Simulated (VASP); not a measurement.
# ZrSeS (an interface model) in VASP: relaxation of the atoms with PBE+D4

Aim: the relaxation of the atoms of ZrSeS (an interface model) with PBE+D4.

Program: VASP 6.6.1. These are calculated values, not measurements. Logs are shortened: lines on timing, memory, paths and dates and some standing lists are left out, and cuts for length are marked.

## 1. The cell of the first run

The cell holds layers of an interface, 6 atoms: a = 3.711 Å, b = 3.711 Å, c = 24.260 Å, α = 90.00°, β = 90.00°, γ = 120.00°.

## 2. Relaxation of the atoms, PBE+D4

Input file INCAR:

```
SYSTEM = ZrSeS
PREC = Accurate ; ENCUT = 450
EDIFF = 1E-7 ; ISMEAR = 0
SIGMA = 0.04 ; LREAL = .False.
LASPH = .True. ; NELM = 120
ALGO = Normal ; ISIF = 2
LWAVE = .False. ; LCHARG = .False.
LDIPOL = .True. ; IDIPOL = 3
DIPOL = 0.5 0.5 0.497 ; GGA = PE
IVDW = 13 ; IBRION = 2
NSW = 90 ; EDIFFG = -0.006
GGA_COMPAT = .False. ; NELMIN = 4
NELMDL = -8
```

Input file KPOINTS:

```
regular mesh
0
Gamma
  12 12 1
  0 0 0
```

Input file POSCAR:

```
ZrSeS
1.0
    3.7110029126      0.0000000000      0.0000000000
   -1.8555014563      3.2138227636      0.0000000000
    0.0000000000      0.0000000000     24.2600000000
S Zr Se
2 2 2
Selective dynamics
Direct
    0.3333330000      0.6666670000      0.3091508656  F F T
    0.6666670000      0.3333330000      0.4286892003  T T T
    0.0000000000      0.0000000000      0.3689200330  T T T
    0.6666670000      0.3333330000      0.6257213520  T T T
    0.3333330000      0.6666670000      0.5605935697  F F T
    0.0000000000      0.0000000000      0.6908491344  T T T
```

Potentials or basis: VASP PAW PBE potentials, release 64 (S, Zr_sv, Se).

The run is started by

```bash
$ cat potpaw_PBE.64/S/POTCAR potpaw_PBE.64/Zr_sv/POTCAR potpaw_PBE.64/Se/POTCAR > POTCAR
$ mpirun -np 1 vasp_std > vasp.out
```

OUTCAR:

```text
SYSTEM = ZrSeS
   PREC = Accurate
   ENCUT = 450
   EDIFF = 1E-7
   ISMEAR = 0
   LREAL = .False.
   LASPH = .True.
   NELM = 120
   ISIF = 2
   GGA = PE
   IVDW = 13
   IBRION = 2
   NSW = 90
   EDIFFG = -0.006
   NELMIN = 4
   NELMDL = -8

 ion  position               nearest neighbor table
   1  0.333  0.667  0.309-   3 2.59   3 2.59   3 2.59
   2  0.667  0.333  0.429-   3 2.59   3 2.59   3 2.59
   3  0.000  0.000  0.369-   2 2.59   1 2.59   2 2.59   1 2.59   2 2.59   1 2.59
   4  0.667  0.333  0.626-   5 2.66   5 2.66   6 2.66   6 2.66   6 2.66   5 2.66
   5  0.333  0.667  0.561-   4 2.66   4 2.66   4 2.66
   6  0.000  0.000  0.691-   4 2.66   4 2.66   4 2.66

  LATTYP: Found a hexagonal cell.
 ALAT       =     3.7110029126
 C/A-ratio  =     6.5373163458

  Lattice vectors:

 A1 = (   3.7110029126,   0.0000000000,   0.0000000000)
 A2 = (  -1.8555014563,   3.2138227636,   0.0000000000)
 A3 = (   0.0000000000,   0.0000000000,  24.2600000000)

Analysis of symmetry for initial positions (statically):
=====================================================================
 Subroutine PRICEL returns:
 Original cell was already a primitive cell.

 Routine SETGRP: Setting up the symmetry group for a
 hexagonal supercell.

 Subroutine GETGRP returns: Found  6 space group operations
 (whereof  6 operations were pure point group operations)
 out of a pool of 24 trial point group operations.

The static configuration has the point symmetry C_3v.

Analysis of symmetry for dynamics (positions and initial velocities):
=====================================================================
 Subroutine PRICEL returns:
 Original cell was already a primitive cell.

 Routine SETGRP: Setting up the symmetry group for a
 hexagonal supercell.

 Subroutine GETGRP returns: Found  6 space group operations
 (whereof  6 operations were pure point group operations)
 out of a pool of 24 trial point group operations.

The dynamic configuration has the point symmetry C_3v.

Analysis of constrained symmetry for selective dynamics:
=====================================================================
 Subroutine PRICEL returns:
 Original cell was already a primitive cell.

 Routine SETGRP: Setting up the symmetry group for a
 hexagonal supercell.

 Subroutine GETGRP returns: Found  6 space group operations
 (whereof  6 operations were pure point group operations)
 out of a pool of 24 trial point group operations.

The constrained configuration has the point symmetry C_3v.

 Subroutine INISYM returns: Found  6 space group operations
 (whereof  6 operations are pure point group operations),
 and found     1 'primitive' translations

----------------------------------------------------------------------------------------

                                     Primitive cell

  volume of cell :     289.3370

  direct lattice vectors                    reciprocal lattice vectors
     3.711002913  0.000000000  0.000000000     0.269468934  0.155577963  0.000000000
    -1.855501456  3.213822764  0.000000000     0.000000000  0.311155927  0.000000000
     0.000000000  0.000000000 24.260000000     0.000000000  0.000000000  0.041220115

  length of vectors
     3.711002913  3.711002885 24.260000000     0.311155924  0.311155927  0.041220115

  position of ions in fractional coordinates (direct lattice)
     0.333333000  0.666667000  0.309150866
     0.666667000  0.333333000  0.428689200
     0.000000000  0.000000000  0.368920033
     0.666667000  0.333333000  0.625721352
     0.333333000  0.666667000  0.560593570
     0.000000000  0.000000000  0.690849134

  ion indices of the primitive-cell ions
   primitive index   ion index
                 1           1
                 2           2
                 3           3
                 4           4
                 5           5
                 6           6

----------------------------------------------------------------------------------------

 KPOINTS: regular mesh

Automatic generation of k-mesh.
 Grid dimensions read from file:
 generate k-points for:   12   12    1

 Generating k-lattice:

  Cartesian coordinates                     Fractional coordinates (reciprocal lattice)
     0.022455745  0.012964830  0.000000000     0.083333333 -0.000000000  0.000000000
     0.000000000  0.025929661  0.000000000     0.000000000  0.083333333  0.000000000
     0.000000000  0.000000000  0.041220115     0.000000000  0.000000000  1.000000000

  Length of vectors
     0.025929660  0.025929661  0.041220115

  Shift w.r.t. Gamma in fractional coordinates (k-lattice)
     0.000000000  0.000000000  0.000000000

 Subroutine IBZKPT returns following result:
 ===========================================

 Found     19 irreducible k-points:

 Following reciprocal coordinates:
            Coordinates               Weight
  0.000000  0.000000  0.000000      1.000000
  0.083333 -0.000000  0.000000      6.000000
  0.166667  0.000000  0.000000      6.000000
  0.250000 -0.000000  0.000000      6.000000
  0.333333 -0.000000  0.000000      6.000000
  0.416667 -0.000000  0.000000      6.000000
[... 11 lines left out ...]
  0.333333  0.250000  0.000000     12.000000
  0.333333  0.333333  0.000000      2.000000
   k-points           NKPTS =     19   k-points in BZ     NKDIM =     19   number of bands    NBANDS=     28
   number of dos      NEDOS =    301   number of ions     NIONS =      6
   total plane-waves  NPLWV = 131712
   dimension x,y,z NGX =    28 NGY =   28 NGZ =  168
   dimension x,y,z NGXF=    56 NGYF=   56 NGZF=  336
   ions per type =               2   2   2
   NGX,Y,Z   is equivalent  to a cutoff of  12.54, 12.54, 11.51 a.u.
   NGXF,Y,Z  is equivalent  to a cutoff of  25.09, 25.09, 23.02 a.u.
 SYSTEM =  ZrSeS
   PREC   = accura    normal or accurate (medium, high low for compatibility)
   ISTART =      0    job   : 0-new  1-cont  2-samecut
   ICHARG =      2    charge: 1-file 2-atom 10-const
   ISPIN  =      1    spin polarized calculation?
   LNONCOLLINEAR =      F non collinear calculations
   LSORBIT =      F    spin-orbit coupling
   LASPH  =      T    aspherical Exc in radial PAW
   ENCUT  =  450.0 eV  33.07 Ry    5.75 a.u.   6.42  6.42 41.96*2*pi/ulx,y,z
   NELM   =    120;   NELMIN=  4; NELMDL= -8     # of ELM steps
   EDIFF  = 0.1E-06   stopping-criterion for ELM
   LREAL  =      F    real-space projection
   EDIFFG = -.6E-02   stopping-criterion for IOM
   NSW    =     90    number of steps for IOM
   IBRION =      2    ionic relax: 0-MD 1-quasi-New 2-CG
   NFREE  =      1    steps in history (QN), initial steepest desc. (CG)
   ISIF   =      2    stress and relaxation
   ISYM   =      2    0-nonsym 1-usesym 2-fastsym
   POTIM  = 0.5000    time-step for ionic-motion
   TEBEG  =    0.0;   TEEND  =   0.0 temperature during run
   PSTRESS=    0.0 pullay stress
   NELECT =      48.0000    total number of electrons
   NUPDOWN=      -1.0000    fix difference up-down
   EMIN   =  10.00;   EMAX   =-10.00  energy-range for DOS
   EFERMI =   0.00;   METHOD = LEGACY
   ISMEAR =     0;   SIGMA  =   0.04  broadening in eV -4-tet -1-fermi 0-gaus
   EFERMI_NEDOS =   21; number of points for ismear=-14 and -15
   IALGO  =     38    algorithm
   IMIX   =      4    mixing-type and parameters
     AMIX     =   0.40;   BMIX     =  1.00
     AMIX_MAG =   1.60;   BMIX_MAG =  1.00
  volume/ion in A,a.u.               =      48.22       325.42
  Fermi-wavevector in a.u.,A,eV,Ry     =   0.899540  1.699884 11.009461  0.809173
  Thomas-Fermi vector in A             =   2.022387
   LORBIT       =      0    0 simple, 1 ext, 2 COOP (PROOUT), +10 PAW based schemes
   GGA     = PE    functional components
   LHFCALC =     F    Hartree Fock is set to
   AEXX    =    0.0000 exact exchange contribution
   IVDW    =    13    specifies the selected vdW correction
   LEPSILON=     F    determine dielectric tensor
   LRPA    =     F    only Hartree local field effects (RPA)
 conjugate gradient relaxation of ions
 non-spin polarized calculation
 Gauss-broadening in eV      SIGMA  =   0.04
  energy-cutoff  :      450.00
  volume of cell :      289.34
 maximum number of plane-waves:      6327
 NGX is ok and might be reduce to    28
   NGX = 13   NGY = 13   NGZ = 83

 dipolmoment           0.000000      0.000000      0.000500 electrons x Angstroem

--------------------------------------- Ionic step        1  -------------------------------------------

 number of electron      47.9999997 magnetization

 Free energy of the ion-electron system (eV)
  ---------------------------------------------------
  ext. energy  EPLUGINS =         0.00000000
  ---------------------------------------------------
  free energy    TOTEN  =       -40.95519960 eV

  energy without entropy =      -40.95519953  energy(sigma->0) =      -40.95519956

------------------------ aborting loop because EDIFF is reached ----------------------------------------

  DFT-D4 for vdW energy calculation

  Edisp (eV):   -1.48710
[... 117 lines left out ...]
  FREE ENERGIE OF THE ION-ELECTRON SYSTEM (eV)
  ---------------------------------------------------
  free  energy   TOTEN  =       -42.4603441536 eV

  energy  without entropy=      -42.4603438176  energy(sigma->0) =      -42.46034399

 vacuum level on the upper side and lower side of the slab       (xc-potential included)        -0.067         0.013

[... ionic steps 4 to 17 ...]

--------------------------------------- Ionic step       18  -------------------------------------------

 number of electron      47.9999999 magnetization

------------------------ aborting loop because EDIFF is reached ----------------------------------------
[... 83 lines left out ...]
--------------------------------------- Ionic step       20  -------------------------------------------

 number of electron      47.9999999 magnetization

 dipolmoment           0.000000      0.000000     -0.003884 electrons x Angstroem

 Free energy of the ion-electron system (eV)
  ---------------------------------------------------
  ext. energy  EPLUGINS =         0.00000000
  ---------------------------------------------------
  free energy    TOTEN  =       -40.95848940 eV

  energy without entropy =      -40.95848921  energy(sigma->0) =      -40.95848931

 E-fermi :  -0.1529     XC(G=0):  -5.1847

 val. band max:       -0.2670060564   @ k =   0.0000   0.0000   0.0000
 cond. band min:      -0.0361344125   @ k =   0.5000  -0.0000   0.0000
 fundamental gap:      0.2308716440
 Fermi energy:        -0.1529148379

 k-point     1 :       0.0000    0.0000    0.0000
  band No.  band energies     occupation
      1     -50.1704      2.00000
      2     -49.7071      2.00000
      3     -28.2245      2.00000
      4     -28.0777      2.00000
      5     -28.0777      2.00000
      6     -27.7651      2.00000
[... 578 lines left out ...]
     27       1.8815      0.00000
     28       1.9054      0.00000

------------------------ aborting loop because EDIFF is reached ----------------------------------------

 vacuum level on the upper side and lower side of the slab       (xc-potential included)        -0.169        -0.112

  DFT-D4 for vdW energy calculation

  Edisp (eV):   -1.50556

  FORCE on cell =-STRESS in cart. coord.  units (eV):
  Direction    XX          YY          ZZ          XY          YZ          ZX
  --------------------------------------------------------------------------------------
  -------------------------------------------------------------------------------------
  Total      -0.20758    -0.20758    -0.04680     0.00000    -0.00000     0.00000
  in kB      -1.14945    -1.14945    -0.25914     0.00000    -0.00000     0.00000
  external pressure =       -0.85 kB  Pullay stress =        0.00 kB
[... 21 lines left out ...]
  FREE ENERGIE OF THE ION-ELECTRON SYSTEM (eV)
  ---------------------------------------------------
  free  energy   TOTEN  =       -42.4640488653 eV

  energy  without entropy=      -42.4640486797  energy(sigma->0) =      -42.46404877

 reached required accuracy - stopping structural energy minimisation

 vacuum level on the upper side and lower side of the slab         5.016         5.075
```

Run time: 80 min. Hardware: 1 thread of Intel Xeon 8259CL, shared host; peak memory 0.46 GiB.

What came out:

| Property | Result |
| --- | --- |
| Free energy | -42.4640 eV |
| Energy gained by relaxing | 3.6 meV/atom |
| Ionic steps | 20 |
| Band gap on the k mesh | 0.23 eV (least direct gap 0.67 eV) |
| Dispersion energy per atom | -0.251 eV |

Step by step:
| step | energy change (eV) | largest force on free atoms (eV/Å) | pressure (GPa) |
| --- | --- | --- | --- |
| 1 | 0.0000 | 0.3993 | 0.04 |
| 2 | -0.0138 | 0.1959 | -0.07 |
| 3 | -0.0180 | 0.0279 | -0.17 |
| 4 | -0.0180 | 0.0284 | -0.17 |
| 5 | -0.0181 | 0.0226 | -0.16 |
| 6 | -0.0182 | 0.0514 | -0.15 |
| 7 | -0.0183 | 0.0509 | -0.14 |
| 8 | -0.0184 | 0.0503 | -0.14 |
| 9 | -0.0186 | 0.0488 | -0.13 |
| 10 | -0.0190 | 0.0458 | -0.11 |
| 11 | -0.0197 | 0.0410 | -0.07 |
| 12 | -0.0201 | 0.0802 | 0.02 |
| 13 | -0.0203 | 0.0767 | 0.02 |
| 14 | -0.0206 | 0.0676 | 0.02 |
| 15 | -0.0211 | 0.0547 | 0.01 |
| 16 | -0.0215 | 0.0424 | -0.01 |
| 17 | -0.0215 | 0.0457 | 0.00 |
| 18 | -0.0216 | 0.0335 | -0.02 |
| 19 | -0.0217 | 0.0083 | -0.08 |
| 20 | -0.0217 | 0.0015 | -0.09 |

Final structure:
```yaml
crystal:
  lattice:
    - [3.71100, 0.00000, 0.00000]
    - [-1.85550, 3.21382, 0.00000]
    - [0.00000, 0.00000, 24.26000]
  atoms:
    - { symbol: S, position: [0.33333, 0.66667, 0.31291] }
    - { symbol: S, position: [0.66667, 0.33333, 0.43062] }
    - { symbol: Zr, position: [0.00000, 0.00000, 0.37174] }
    - { symbol: Zr, position: [0.66667, 0.33333, 0.62287] }
    - { symbol: Se, position: [0.33333, 0.66667, 0.55637] }
    - { symbol: Se, position: [0.00000, 0.00000, 0.68941] }
```
